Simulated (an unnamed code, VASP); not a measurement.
**One calculation of La2AsN, two programs**

File INCAR:

```
PREC = Accurate
ENCUT = 600
EDIFF = 1E-6
ISMEAR = -1
SIGMA = 0.02
LREAL = False
LASPH = True
NELM = 200
ALGO = Normal
ISIF = 2
LWAVE = False
LCHARG = False
GGA = PE
NBANDS = 24
GGA_COMPAT = False
LMAXMIX = 6
```

KPOINTS

```
regular mesh
0
Gamma
  6 6 4
```

Contents of POSCAR:

```
La2AsN
1.0
    4.1558074559      0.0000000000      0.0000000000
    0.0000000000      4.1558074559      0.0000000000
    0.0000000000      0.0000000000      5.9002632657
N La As
1 2 1
Direct
    0.0000000000      0.0000000000      0.0000000000
    0.0000000000      0.0000000000      0.5000000000
    0.5000000000      0.5000000000      0.0000000000
    0.5000000000      0.5000000000      0.5000000000
```

Input for the unnamed code:

```yaml
crystal:
  lattice:
    - [4.1558074559, 0.0, 0.0]
    - [0.0, 4.1558074559, 0.0]
    - [0.0, 0.0, 5.9002632657]
  atoms:
    - { symbol: "N", position: [0.0, 0.0, 0.0] }
    - { symbol: La, position: [0.0, 0.0, 0.5] }
    - { symbol: As, position: [0.5, 0.5, 0.5] }
    - { symbol: La, position: [0.5, 0.5, 0.0] }
kpoints:
  mp_grid: { grid: [6, 6, 4] }
hamiltonian:
  xc: pbe
scf:
  occupations: { method: fermi_dirac, width: 0.02 }
  n_extra_bands: 5
output:
  forces: true
  stress: true
  eigenvalues: true
```

Alike in both runs: task single point; functional PBE; k mesh 6 × 6 × 4; occupations fermi-dirac, width 0.02 eV; no spin polarisation.

|  | VASP | unnamed code |
| --- | --- | --- |
| version | VASP 6.6.1 | unnamed code |
| potentials or method | VASP PAW PBE potentials, release 64 (N, La, As) | plane waves, PAW |
| plane-wave cutoff (eV) | 600 | 420 |
| valence electrons in the cell | 32 | 42 |

```tsv
	VASP	unnamed code	unnamed code less VASP
pressure (GPa)	-2.3	-2.2	+0.11
```

VASP's potentials hold 32 valence electrons a cell and the unnamed code's 42, so a difference there can come from the potentials and not from the codes.

Neither program's run includes spin-orbit coupling.

How long it took:

|  | unnamed code | VASP |
| --- | --- | --- |
| wall time | 2.6 s | not given |
| run on | 2 threads | 1 core |
| processor | Arm Neoverse V2 | Intel Xeon 6975P-C (Granite Rapids) |
| launch command | `dft run input.yaml --threads 2 --pin off --max-ram 2764MiB --backend cpu --events-out ev --progress --plain --runs-dir out` | `mpirun -np 1 vasp_std > vasp.out` |

Each time is that of a single run on a host shared with other jobs, which can slow it. A run may also have computed things that aren't shown. The unnamed code was a development build. These times show the scale of the cost.
